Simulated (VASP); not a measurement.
# PbS (Pm-3m) in VASP: settings compared, part 2 of 2

VASP 6.6.1.

### Step 3. Single point, PBE

File INCAR:

```
SYSTEM = PbS
  PREC = Accurate
  ENCUT = 520
  EDIFF = 1E-6
  ISMEAR = 0
  SIGMA = 0.1
  LREAL = .False.
  LASPH = .True.
  NELM = 100
  ALGO = Normal
  ISIF = 2
  LWAVE = .False.
  LCHARG = .False.
  GGA = PE
  NBANDS = 17
```

File KPOINTS:

```
regular mesh
0
Gamma
  7 7 7
  0 0 0
```

File POSCAR:

```
PbS
1.0
    3.6536590000      0.0000000000      0.0000000000
    0.0000000000      3.6536590000      0.0000000000
    0.0000000000      0.0000000000      3.6536590000
Pb S
1 1
Direct
    0.0000000000      0.0000000000      0.0000000000
    0.5000000000      0.5000000000      0.5000000000
```

Potentials or basis: VASP PAW PBE potentials, release 64 (Pb_d, S).

Run with:

```console
> cat potpaw_PBE.64/Pb_d/POTCAR potpaw_PBE.64/S/POTCAR > POTCAR
> mpirun -np 1 vasp_std > vasp.out
```

OUTCAR:

```text
SYSTEM = PbS
   PREC = Accurate
   ENCUT = 520
   EDIFF = 1E-6
   ISMEAR = 0
   LREAL = .False.
   LASPH = .True.
   NELM = 100
   ISIF = 2
   GGA = PE

 ion  position               nearest neighbor table
   1  0.000  0.000  0.000-   2 3.16   2 3.16   2 3.16   2 3.16   2 3.16   2 3.16   2 3.16   2 3.16

   2  0.500  0.500  0.500-   1 3.16   1 3.16   1 3.16   1 3.16   1 3.16   1 3.16   1 3.16   1 3.16

  LATTYP: Found a simple cubic cell.
 ALAT       =     3.6536590000

  Lattice vectors:

 A1 = (   3.6536590000,   0.0000000000,   0.0000000000)
 A2 = (   0.0000000000,   3.6536590000,   0.0000000000)
 A3 = (   0.0000000000,   0.0000000000,   3.6536590000)

Analysis of symmetry for initial positions (statically):
=====================================================================
 Subroutine PRICEL returns:
 Original cell was already a primitive cell.

 Routine SETGRP: Setting up the symmetry group for a
 simple cubic supercell.

 Subroutine GETGRP returns: Found 48 space group operations
 (whereof 48 operations were pure point group operations)
 out of a pool of 48 trial point group operations.

The static configuration has the point symmetry O_h .

Analysis of symmetry for dynamics (positions and initial velocities):
=====================================================================
 Subroutine PRICEL returns:
 Original cell was already a primitive cell.

 Routine SETGRP: Setting up the symmetry group for a
 simple cubic supercell.

 Subroutine GETGRP returns: Found 48 space group operations
 (whereof 48 operations were pure point group operations)
 out of a pool of 48 trial point group operations.

The dynamic configuration has the point symmetry O_h .

 Subroutine INISYM returns: Found 48 space group operations
 (whereof 48 operations are pure point group operations),
 and found     1 'primitive' translations

----------------------------------------------------------------------------------------
[... 106 lines left out ...]
   IMIX   =      4    mixing-type and parameters
     AMIX     =   0.40;   BMIX     =  1.00
     AMIX_MAG =   1.60;   BMIX_MAG =  1.00
  volume/ion in A,a.u.               =      24.39       164.57
  Fermi-wavevector in a.u.,A,eV,Ry     =   1.216252  2.298383 20.126668  1.479268
  Thomas-Fermi vector in A             =   2.351612
   LORBIT       =      0    0 simple, 1 ext, 2 COOP (PROOUT), +10 PAW based schemes
   GGA     = PE    functional components
   LHFCALC =     F    Hartree Fock is set to
   AEXX    =    0.0000 exact exchange contribution
   IVDW    =     0    specifies the selected vdW correction
   LEPSILON=     F    determine dielectric tensor
   LRPA    =     F    only Hartree local field effects (RPA)
 non-spin polarized calculation
 Gauss-broadening in eV      SIGMA  =   0.10
  energy-cutoff  :      520.00
  volume of cell :       48.77
 maximum number of plane-waves:      1357
 NGX is ok and might be reduce to    28
   NGX = 13   NGY = 13   NGZ = 13

 number of electron      19.9999995 magnetization

 Free energy of the ion-electron system (eV)
  ---------------------------------------------------
  ext. energy  EPLUGINS =         0.00000000
  ---------------------------------------------------
  free energy    TOTEN  =        -8.25451811 eV

  energy without entropy =       -8.24949149  energy(sigma->0) =       -8.25200480

 E-fermi :   6.0483     XC(G=0): -10.1699

 val. band max:        5.9742034163   @ k =   0.1429   0.1429   0.1429
 cond. band min:       6.0925470917   @ k =   0.4286   0.4286   0.4286
 fundamental gap:      0.1183436754
 Fermi energy:         6.0482578882

 k-point     1 :       0.0000    0.0000    0.0000
  band No.  band energies     occupation
      1     -10.8040      2.00000
      2     -10.8040      2.00000
      3     -10.5933      2.00000
      4     -10.5933      2.00000
      5     -10.5933      2.00000
      6      -7.0159      2.00000
[... 377 lines left out ...]
      4     -10.5553      2.00000
      5     -10.5553      2.00000
      6      -4.7777      2.00000
[... 9 lines left out ...]
     16      19.0202      0.00000
     17      22.6082      0.00000

------------------------ aborting loop because EDIFF is reached ----------------------------------------

  FORCE on cell =-STRESS in cart. coord.  units (eV):
  Direction    XX          YY          ZZ          XY          YZ          ZX
  --------------------------------------------------------------------------------------
  -------------------------------------------------------------------------------------
  Total       -0.0198111     -0.0198111     -0.0198111      0.0000000      0.0000000      0.0000000
  in kB       -0.6507804     -0.6507804     -0.6507804      0.0000000      0.0000000      0.0000000
  external PRESSURE =      -0.6507804 kB  Pullay stress =       0.0000000 kB

 VOLUME and BASIS-vectors are now :
 -----------------------------------------------------------------------------
  energy-cutoff  :      520.00
  volume of cell :       48.77
      direct lattice vectors                 reciprocal lattice vectors
     3.653659000  0.000000000  0.000000000     0.273698230  0.000000000  0.000000000
     0.000000000  3.653659000  0.000000000     0.000000000  0.273698230  0.000000000
     0.000000000  0.000000000  3.653659000     0.000000000  0.000000000  0.273698230

 POSITION                                       TOTAL-FORCE (eV/Angst)
 -----------------------------------------------------------------------------------
      0.00000      0.00000      0.00000         0.000000      0.000000      0.000000
      1.82683      1.82683      1.82683         0.000000      0.000000      0.000000
 -----------------------------------------------------------------------------------
    total drift:                               -0.000000      0.000000      0.000000

  FREE ENERGIE OF THE ION-ELECTRON SYSTEM (eV)
  ---------------------------------------------------
  free  energy   TOTEN  =        -8.2545181140 eV

  energy  without entropy=       -8.2494914931  energy(sigma->0) =       -8.25200480
```

It took 6.7 s on 1 thread of Intel Xeon 6975P-C (Granite Rapids), shared host; peak memory 0.16 GiB.

Results:

| Quantity | Value |
| --- | --- |
| Free energy | -8.2545 eV |
| Pressure | -0.1 GPa |
| Band gap on the k mesh | 0.12 eV, indirect (least direct gap 1.44 eV) |

Caveat: spin-orbit coupling is left out, which moves the levels of the heavy elements.

### Step 4. Single point, RPBE+D3(BJ)

This run uses another cell than the first one, of 18.65 Å³/atom, 0.765 times its volume.

File INCAR:

```
SYSTEM = PbS
PREC = Accurate ; ENCUT = 520
EDIFF = 1E-7 ; ISMEAR = -1
SIGMA = 0.05 ; LREAL = .False.
LASPH = .True. ; NELM = 80
ALGO = Normal ; ISIF = 2
LWAVE = .False. ; LCHARG = .True.
GGA = RP ; IVDW = 12
LELF = .True. ; LVHAR = .True.
NBANDS = 17
```

File KPOINTS:

```
Automatic mesh
0
Gamma
  7 7 7
  0 0 0
```

File POSCAR:

```
PbS
1.0
    3.3413055095      0.0000000000      0.0000000000
    0.0000000000      3.3413055095      0.0000000000
    0.0000000000      0.0000000000      3.3413055095
Pb S
1 1
Direct
    0.0000000000      0.0000000000      0.0000000000
    0.5000000000      0.5000000000      0.5000000000
```

Run with:

```console
> cat potpaw_PBE.64/Pb_d/POTCAR potpaw_PBE.64/S/POTCAR > POTCAR
> mpirun -np 1 vasp_std > vasp.out
```

It took 19 s on 1 thread of Intel Xeon Platinum 8259CL at 2.50GHz (Skylake/Cascade Lake), shared host; peak memory 0.16 GiB.

It converged, with:

* Free energy: -11.8311 eV
* Pressure: -0.2 GPa
* Band gap on the k mesh: zero (band 10 reaches 10.00 eV, above the bottom of band 11 at 9.04 eV)
* Dispersion energy per atom: -2.594 eV

Levels at points of the mesh, in eV from the Fermi level:
| k point | band 7 | band 8 | band 9 | band 10 | band 11 | band 12 | band 13 | band 14 |
| --- | --- | --- | --- | --- | --- | --- | --- | --- |
| (0.00, 0.00, 0.00) | -6.01 | -2.67 | -2.67 | -2.67 | 4.82 | 4.82 | 8.59 | 8.59 |

Caveat: the PAW data sets were made with another functional, which shifts forces and pressure a little; spin-orbit coupling is left out, which moves the levels of the heavy elements; pairwise dispersion overbinds metals, which lowers pressure and volume.

### Step 5. Single point, PBEsol+D3(BJ)

This run uses another cell than the first one, of 21.89 Å³/atom, 0.898 times its volume.

File INCAR:

```
PREC = Accurate
ENCUT = 520
EDIFF = 1E-6
ISMEAR = -1
SIGMA = 0.05
LREAL = F
LASPH = T
NELM = 100
ALGO = Normal
ISIF = 2
LWAVE = F
LCHARG = F
GGA = PS
IVDW = 12
NBANDS = 17
```

File KPOINTS:

```
regular mesh
0
Gamma
  7 7 7
```

File POSCAR:

```
PbS
1.0
    3.5247157852      0.0000000000      0.0000000000
    0.0000000000      3.5247157852      0.0000000000
    0.0000000000      0.0000000000      3.5247157852
Pb S
1 1
Direct
    0.0000000000      0.0000000000      0.0000000000
    0.5000000000      0.5000000000      0.5000000000
```

Run with:

```console
> cat potpaw_PBE.64/Pb_d/POTCAR potpaw_PBE.64/S/POTCAR > POTCAR
> mpirun -np 1 vasp_std > vasp.out
```

Run time: 19 s. Hardware: 1 thread of Intel Xeon Platinum 8259CL at 2.50GHz (Skylake/Cascade Lake), shared host; peak memory 0.17 GiB.

Results (log left out):

| Item | Value |
| --- | --- |
| Free energy | -9.7934 eV |
| Pressure | -0.1 GPa |
| Band gap on the k mesh | zero (band 10 reaches 7.25 eV, above the bottom of band 11 at 6.94 eV) |
| Dispersion energy per atom | -0.393 eV |

Levels at points of the mesh, in eV from the Fermi level:
| k point | band 6 | band 7 | band 8 | band 9 | band 10 | band 11 | band 12 | band 13 | band 14 | band 15 |
| --- | --- | --- | --- | --- | --- | --- | --- | --- | --- | --- |
| (0.00, 0.00, 0.00) | -13.94 | -6.38 | -1.89 | -1.89 | -1.89 | 5.28 | 5.28 | 7.36 | 7.36 | 7.36 |

Caveat: the PAW data sets were made with another functional, which shifts forces and pressure a little; spin-orbit coupling is left out, which moves the levels of the heavy elements; pairwise dispersion overbinds metals, which lowers pressure and volume.

### Step 6. Overview

| level | potentials or basis | cell | smearing | gap on the mesh (eV) | pressure (GPa) |
| --- | --- | --- | --- | --- | --- |
| LDA | VASP PAW LDA potentials, release 64 (Pb_d, S) | a = 3.654 Å, 2 atoms | gaussian 0.05 eV | - | -5.3 |
| PBE | VASP PAW PBE potentials, release 64 (Pb_d, S) | a = 3.654 Å, 2 atoms | gaussian 0.1 eV | 0.12 | -0.1 |
| RPBE+D3(BJ) | VASP PAW PBE potentials, release 64 (Pb_d, S) | a = 3.341 Å, 2 atoms | fermi-dirac 0.05 eV | none | -0.2 |
| PBEsol+D3(BJ) | VASP PAW PBE potentials, release 64 (Pb_d, S) | a = 3.525 Å, 2 atoms | fermi-dirac 0.05 eV | none | -0.1 |

Alike in all rows: task single point; no spin polarisation; k mesh 7 × 7 × 7; cutoff (eV) 520.

Caveats: spin-orbit coupling is left out, which moves the levels of the heavy elements; the PAW data sets were made with another functional, which shifts forces and pressure a little (some runs); pairwise dispersion overbinds metals, which lowers pressure and volume (some runs).

Absolute energies hang on the potentials; compare differences alone.
